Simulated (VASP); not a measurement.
Wanted: the native input for a VASP 6.6.1 run.

* Task: single point
* Functional: PBE
* Potentials or basis: VASP PAW PBE potentials, release 64 (Ti_sv)
* Cutoff: 550 eV
* k mesh: 12 × 12 × 14
* Occupations: gaussian, width 0.1 eV
* Spin: no spin polarisation
* Dipole correction: no
* Second try: not_converged
* Further INCAR settings: ALGO = All; EDIFF = 1e-06; NBANDS = 25

The structure of Ti lies in POSCAR:

```
Ti
1.0
    4.7169223908      0.0000000000      0.0000000000
   -2.3584611954      4.0849746181      0.0000000000
    0.0000000000      0.0000000000      2.9171378256
Ti
3
Direct
    0.0000000000      0.0000000000      0.0000000000
    0.3333333333      0.6666666667      0.5000000000
    0.6666666667      0.3333333333      0.5000000000
```

This isn't the form of Ti at room conditions, which is hcp.

This cell differs from its parent crystal: equal strain along all axes, cell held: +3.0 %.

These files were run (other wordings do the same):

INCAR

```
SYSTEM = Ti
PREC = Accurate ; ENCUT = 550
EDIFF = 1E-6 ; ISMEAR = 0
SIGMA = 0.1 ; LREAL = .False.
LASPH = .True. ; NELM = 300
ALGO = All ; ISIF = 2
LWAVE = .False. ; LCHARG = .True.
GGA = PE ; LVHAR = .True.
NBANDS = 25 ; GGA_COMPAT = .False.
ISEARCH = 1 ; KPAR = 4
```

KPOINTS

```
Automatic mesh
0
Gamma
  12 12 14
  0 0 0
```

Potentials or basis: VASP PAW PBE potentials, release 64 (Ti_sv).

Launch:

```console
$ cat potpaw_PBE.64/Ti_sv/POTCAR > POTCAR
$ mpirun -np 4 vasp_std > vasp.out
```

Results of the run:

```
Pressure               : -8.6 GPa
Band gap on the k mesh : zero (bands 18 and 19 overlap by 0.22 eV)
```

Caveat: the cell differs from its parent crystal (equal strain along all axes, cell held: +3.0 %); the cell stands under tension.

Run time: 5.3 min on 4 MPI ranks on AMD EPYC 7R43 64-Core Processor (Zen 3) (shared host), peak memory 0.46 GiB a rank.
